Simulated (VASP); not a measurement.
# TiCo (P4/mmm) in VASP: further runs

Runs on TiCo. Level: PBE. Tasks: single point.

All numbers are computed with VASP 6.6.1; they aren't measurements. Logs are shortened: lines on timing, memory, paths and dates and some standing lists are left out, and cuts for length are marked.

**1. The cell of the first run**

It takes space group P4/mmm (No. 123, tetragonal). The conventional cell has a = 2.986 Å, b = 2.986 Å, c = 3.046 Å, α = 90.00°, β = 90.00°, γ = 90.00°. Within 3.4 Å of Ti (site symmetry 4/mmm) lie 8 Co at 2.60 Å and 6 Ti at 2.99 to 3.05 Å. Within 3.4 Å of Co (site symmetry 4/mmm) lie 8 Ti at 2.60 Å and 6 Co at 2.99 to 3.05 Å.

**2. Single point, PBE, collinear spin, ferromagnetic start (strain +0.0200 x Voigt [0, 0, 1, 0, 0, 0])**

File INCAR:

```
SYSTEM = TiCo
ALGO = Normal
EDIFF = 1E-6
ENCUT = 520
GGA = PE
ISIF = 2
ISMEAR = 0
ISPIN = 2
LASPH = .True.
LCHARG = .False.
LMAXMIX = 4
LORBIT = 11
LREAL = .False.
LWAVE = .False.
MAGMOM = 0 0.6
NBANDS = 22
NELM = 150
PREC = Accurate
SIGMA = 0.15
```

File KPOINTS:

```
k-points
0
Gamma
  16 16 16
  0 0 0
```

File POSCAR:

```
TiCo
1.0
    2.9861109900      0.0000000000      0.0000000000
    0.0000000000      2.9861109900      0.0000000000
    0.0000000000      0.0000000000      3.0458332098
Ti Co
1 1
Direct
    0.0000000000      0.0000000000      0.0000000000
    0.5000000000      0.5000000000      0.5000000000
```

Potentials or basis: VASP PAW PBE potentials, release 64 (Ti_sv, Co).

Command:

```sh
> cat potpaw_PBE.64/Ti_sv/POTCAR potpaw_PBE.64/Co/POTCAR > POTCAR
> mpirun -np 1 vasp_std > vasp.out
```

OUTCAR:

```text
SYSTEM = TiCo
   EDIFF = 1E-6
   ENCUT = 520
   GGA = PE
   ISIF = 2
   ISMEAR = 0
   ISPIN = 2
   LASPH = .True.
   LORBIT = 11
   LREAL = .False.
   NELM = 150
   PREC = Accurate

 ion  position               nearest neighbor table
   1  0.000  0.000  0.000-   2 2.60   2 2.60   2 2.60   2 2.60   2 2.60   2 2.60   2 2.60   2 2.60

   2  0.500  0.500  0.500-   1 2.60   1 2.60   1 2.60   1 2.60   1 2.60   1 2.60   1 2.60   1 2.60

  LATTYP: Found a simple tetragonal cell.
 ALAT       =     2.9861109900
 C/A-ratio  =     1.0200000000

  Lattice vectors:

 A1 = (   2.9861109900,   0.0000000000,   0.0000000000)
 A2 = (   0.0000000000,   2.9861109900,   0.0000000000)
 A3 = (   0.0000000000,   0.0000000000,   3.0458332098)

Analysis of symmetry for initial positions (statically):
=====================================================================
 Subroutine PRICEL returns:
 Original cell was already a primitive cell.

 Routine SETGRP: Setting up the symmetry group for a
 simple tetragonal supercell.

 Subroutine GETGRP returns: Found 16 space group operations
 (whereof 16 operations were pure point group operations)
 out of a pool of 16 trial point group operations.

The static configuration has the point symmetry D_4h.

Analysis of symmetry for dynamics (positions and initial velocities):
=====================================================================
 Subroutine PRICEL returns:
 Original cell was already a primitive cell.

 Routine SETGRP: Setting up the symmetry group for a
 simple tetragonal supercell.

 Subroutine GETGRP returns: Found 16 space group operations
 (whereof 16 operations were pure point group operations)
 out of a pool of 16 trial point group operations.

The dynamic configuration has the point symmetry D_4h.

Analysis of structural, dynamic, and magnetic symmetry:
=====================================================================
 Subroutine PRICEL returns:
 Original cell was already a primitive cell.

 Routine SETGRP: Setting up the symmetry group for a
 simple tetragonal supercell.

 Subroutine GETGRP returns: Found 16 space group operations
 (whereof 16 operations were pure point group operations)
 out of a pool of 16 trial point group operations.

The overall configuration has the point symmetry D_4h.

 Subroutine INISYM returns: Found 16 space group operations
 (whereof 16 operations are pure point group operations),
 and found     1 'primitive' translations

----------------------------------------------------------------------------------------

                                     Primitive cell

  volume of cell :      27.1593

  direct lattice vectors                    reciprocal lattice vectors
     2.986110990  0.000000000  0.000000000     0.334883735  0.000000000  0.000000000
     0.000000000  2.986110990  0.000000000     0.000000000  0.334883735  0.000000000
     0.000000000  0.000000000  3.045833210     0.000000000  0.000000000  0.328317387

  length of vectors
     2.986110990  2.986110990  3.045833210     0.334883735  0.334883735  0.328317387

  position of ions in fractional coordinates (direct lattice)
     0.000000000  0.000000000  0.000000000
     0.500000000  0.500000000  0.500000000

  ion indices of the primitive-cell ions
   primitive index   ion index
                 1           1
                 2           2

----------------------------------------------------------------------------------------

 KPOINTS: k-points

Automatic generation of k-mesh.
 Grid dimensions read from file:
 generate k-points for:   16   16   16

 Generating k-lattice:

  Cartesian coordinates                     Fractional coordinates (reciprocal lattice)
     0.020930233  0.000000000  0.000000000     0.062500000  0.000000000  0.000000000
     0.000000000  0.020930233  0.000000000     0.000000000  0.062500000  0.000000000
     0.000000000  0.000000000  0.020519837     0.000000000  0.000000000  0.062500000

  Length of vectors
     0.020930233  0.020930233  0.020519837

  Shift w.r.t. Gamma in fractional coordinates (k-lattice)
     0.000000000  0.000000000  0.000000000

 Subroutine IBZKPT returns following result:
 ===========================================

 Found    405 irreducible k-points:

 Following reciprocal coordinates:
            Coordinates               Weight
  0.000000  0.000000  0.000000      1.000000
  0.062500  0.000000  0.000000      4.000000
  0.125000  0.000000  0.000000      4.000000
  0.187500  0.000000  0.000000      4.000000
  0.250000  0.000000  0.000000      4.000000
  0.312500  0.000000  0.000000      4.000000
[... 16 lines left out ...]
  0.437500  0.125000  0.000000      8.000000
  0.500000  0.125000  0.000000      4.000000
 [... further k-points ...]
   k-points           NKPTS =    405   k-points in BZ     NKDIM =    405   number of bands    NBANDS=     22
   number of dos      NEDOS =    301   number of ions     NIONS =      2
   total plane-waves  NPLWV =  13824
   dimension x,y,z NGX =    24 NGY =   24 NGZ =   24
   dimension x,y,z NGXF=    48 NGYF=   48 NGZF=   48
   ions per type =               1   1
   NGX,Y,Z   is equivalent  to a cutoff of  13.36, 13.36, 13.10 a.u.
   NGXF,Y,Z  is equivalent  to a cutoff of  26.72, 26.72, 26.20 a.u.
 SYSTEM =  TiCo
   PREC   = accura    normal or accurate (medium, high low for compatibility)
   ISTART =      0    job   : 0-new  1-cont  2-samecut
   ICHARG =      2    charge: 1-file 2-atom 10-const
   ISPIN  =      2    spin polarized calculation?
   LNONCOLLINEAR =      F non collinear calculations
   LSORBIT =      F    spin-orbit coupling
   LASPH  =      T    aspherical Exc in radial PAW
   ENCUT  =  520.0 eV  38.22 Ry    6.18 a.u.   5.55  5.55  5.66*2*pi/ulx,y,z
   NELM   =    150;   NELMIN=  2; NELMDL= -5     # of ELM steps
   EDIFF  = 0.1E-05   stopping-criterion for ELM
   LREAL  =      F    real-space projection
   EDIFFG = 0.1E-04   stopping-criterion for IOM
   NSW    =      0    number of steps for IOM
   IBRION =     -1    ionic relax: 0-MD 1-quasi-New 2-CG
   NFREE  =      0    steps in history (QN), initial steepest desc. (CG)
   ISIF   =      2    stress and relaxation
   ISYM   =      2    0-nonsym 1-usesym 2-fastsym
   POTIM  = 0.5000    time-step for ionic-motion
   TEBEG  =    0.0;   TEEND  =   0.0 temperature during run
   PSTRESS=    0.0 pullay stress
   NELECT =      21.0000    total number of electrons
   NUPDOWN=      -1.0000    fix difference up-down
   EMIN   =  10.00;   EMAX   =-10.00  energy-range for DOS
   EFERMI =   0.00;   METHOD = LEGACY
   ISMEAR =     0;   SIGMA  =   0.15  broadening in eV -4-tet -1-fermi 0-gaus
   EFERMI_NEDOS =   21; number of points for ismear=-14 and -15
   IALGO  =     38    algorithm
   IMIX   =      4    mixing-type and parameters
     AMIX     =   0.40;   BMIX     =  1.00
     AMIX_MAG =   1.60;   BMIX_MAG =  1.00
  volume/ion in A,a.u.               =      13.58        91.64
  Fermi-wavevector in a.u.,A,eV,Ry     =   1.502595  2.839493 30.719120  2.257792
  Thomas-Fermi vector in A             =   2.613815
   LORBIT       =     11    0 simple, 1 ext, 2 COOP (PROOUT), +10 PAW based schemes
   GGA     = PE    functional components
   LHFCALC =     F    Hartree Fock is set to
   AEXX    =    0.0000 exact exchange contribution
   IVDW    =     0    specifies the selected vdW correction
   LEPSILON=     F    determine dielectric tensor
   LRPA    =     F    only Hartree local field effects (RPA)
 spin polarized calculation
 Gauss-broadening in eV      SIGMA  =   0.15
  energy-cutoff  :      520.00
  volume of cell :       27.16
 maximum number of plane-waves:       746
 NGX is ok and might be reduce to    24

 number of electron      20.9999991 magnetization       0.8654944

 Free energy of the ion-electron system (eV)
  ---------------------------------------------------
  ext. energy  EPLUGINS =         0.00000000
  ---------------------------------------------------
  free energy    TOTEN  =       -15.67539688 eV

  energy without entropy =      -15.65612074  energy(sigma->0) =      -15.66575881

 E-fermi :   9.6608     XC(G=0): -12.4697

 val. band max:        9.6602727729   @ k =   0.1250   0.0625   0.3125
 cond. band min:       9.6644606232   @ k =   0.5000   0.1250   0.4375
 fundamental gap:      0.0041878503
 Fermi energy:         9.6608040192

 spin component 1

 k-point     1 :       0.0000    0.0000    0.0000
  band No.  band energies     occupation
      1     -47.5059      1.00000
      2     -23.6194      1.00000
      3     -23.5949      1.00000
      4     -23.5949      1.00000
      5       2.0755      1.00000
      6       5.5656      1.00000
[... 14 lines left out ...]
     21      28.5939      0.00000
     22      30.2002      0.00000
[... 552 lines left out ...]
  band No.  band energies     occupation
      1     -47.4706      1.00000
      2     -23.8820      1.00000
      3     -23.6128      1.00000
      4     -23.5926      1.00000
      5       5.5205      1.00000
      6       6.0976      1.00000
[... 14 lines left out ...]
     21      25.8012      0.00000
     22      27.4704      0.00000

 [... further k-points ...]

 spin component 2

 k-point     1 :       0.0000    0.0000    0.0000
  band No.  band energies     occupation
      1     -47.5319      1.00000
      2     -23.6497      1.00000
      3     -23.6203      1.00000
      4     -23.6203      1.00000
      5       2.0576      1.00000
      6       6.2477      1.00000
[... 14 lines left out ...]
     21      28.7526      0.00000
     22      30.0716      0.00000
[... 552 lines left out ...]
  band No.  band energies     occupation
      1     -47.4963      1.00000
      2     -23.9103      1.00000
      3     -23.6385      1.00000
      4     -23.6228      1.00000
      5       5.8449      1.00000
      6       6.0755      1.00000
[... 14 lines left out ...]
     21      25.8205      0.00000
     22      27.3708      0.00000

 [... further k-points ...]

------------------------ aborting loop because EDIFF is reached ----------------------------------------

  FORCE on cell =-STRESS in cart. coord.  units (eV):
  Direction    XX          YY          ZZ          XY          YZ          ZX
  --------------------------------------------------------------------------------------
  -------------------------------------------------------------------------------------
  Total       -0.4865992     -0.4865992     -0.9351902      0.0000000     -0.0000000     -0.0000000
  in kB      -28.7054226    -28.7054226    -55.1686720      0.0000000     -0.0000000     -0.0000000
  external PRESSURE =     -37.5265057 kB  Pullay stress =       0.0000000 kB

 VOLUME and BASIS-vectors are now :
 -----------------------------------------------------------------------------
  energy-cutoff  :      520.00
  volume of cell :       27.16
      direct lattice vectors                 reciprocal lattice vectors
     2.986110990  0.000000000  0.000000000     0.334883735  0.000000000  0.000000000
     0.000000000  2.986110990  0.000000000     0.000000000  0.334883735  0.000000000
     0.000000000  0.000000000  3.045833210     0.000000000  0.000000000  0.328317387

 POSITION                                       TOTAL-FORCE (eV/Angst)
 -----------------------------------------------------------------------------------
      0.00000      0.00000      0.00000         0.000000      0.000000      0.000000
      1.49306      1.49306      1.52292         0.000000      0.000000      0.000000
 -----------------------------------------------------------------------------------
    total drift:                                0.000000      0.000000     -0.000000

  FREE ENERGIE OF THE ION-ELECTRON SYSTEM (eV)
  ---------------------------------------------------
  free  energy   TOTEN  =       -15.6753968839 eV

  energy  without entropy=      -15.6561207359  energy(sigma->0) =      -15.66575881

 total charge

# of ion       s       p       d       tot
------------------------------------------
    1        2.243   6.173   1.841  10.258
    2        0.518   0.448   7.289   8.255
--------------------------------------------------
tot          2.761   6.622   9.130  18.513

 magnetization (x)

# of ion       s       p       d       tot
------------------------------------------
    1       -0.003  -0.014  -0.031  -0.047
    2        0.028  -0.006   0.948   0.969
--------------------------------------------------
tot          0.025  -0.020   0.917   0.922
```

Wall time 2.7 min (1 thread of Intel Xeon 6975P-C (Granite Rapids), shared host); peak memory 0.44 GiB.

What came out:

```yaml
Free_energy: -15.6754 eV
Pressure: -3.8 GPa
Net_moment: 0.87 μB per cell
Site_moments: Ti -0.05; Co +0.97 μB
Valence_electrons_inside_the_program's_atomic_spheres: Ti 10.26; Co 8.26
```

Stress tensor (GPa, compression positive):
```
-2.87  0.00  0.00
 0.00 -2.87  0.00
 0.00  0.00 -5.52
```

Levels at points of the mesh, in eV from the Fermi level:
Spin up:
```tsv
k point	band 8	band 9	band 10	band 11	band 12	band 13	band 14	band 15
(0.00, 0.00, 0.00)	-1.87	-1.87	-1.78	0.41	0.52	2.60	2.60	2.63
(0.50, 0.00, 0.00)	-2.00	-1.93	-1.51	-0.61	-0.58	0.55	0.72	2.18
(0.50, 0.50, 0.00)	-2.74	-1.48	-0.72	0.72	0.72	1.20	2.37	2.37
(0.00, 0.00, 0.50)	-1.93	-1.93	-1.47	-0.77	-0.69	0.75	0.75	2.24
(0.50, 0.00, 0.50)	-2.62	-1.54	-0.82	0.56	0.59	1.02	2.37	2.43
(0.50, 0.50, 0.50)	-2.07	-1.98	-1.98	-1.52	-1.45	3.08	3.18	6.77
```
Spin down:
| k point | band 7 | band 8 | band 9 | band 10 | band 11 | band 12 | band 13 | band 14 |
| --- | --- | --- | --- | --- | --- | --- | --- | --- |
| (0.00, 0.00, 0.00) | -3.36 | -1.30 | -1.30 | -1.21 | 0.96 | 1.09 | 2.69 | 2.69 |
| (0.50, 0.00, 0.00) | -1.75 | -1.39 | -1.32 | -0.86 | -0.74 | 0.54 | 0.66 | 0.71 |
| (0.50, 0.50, 0.00) | -2.30 | -2.30 | 0.08 | 0.40 | 0.68 | 0.68 | 1.35 | 2.56 |
| (0.00, 0.00, 0.50) | -1.78 | -1.32 | -1.32 | -0.82 | -0.81 | 0.49 | 0.74 | 0.74 |
| (0.50, 0.00, 0.50) | -2.17 | -2.16 | 0.01 | 0.30 | 0.51 | 0.55 | 1.18 | 2.55 |
| (0.50, 0.50, 0.50) | -2.23 | -2.08 | -1.99 | -1.99 | 0.04 | 0.11 | 3.00 | 3.10 |

Caveat: the cell differs from its parent crystal (strain +0.0200 x Voigt [0, 0, 1, 0, 0, 0]); the cell stands under tension.

(Continued in part 2 of 2.)
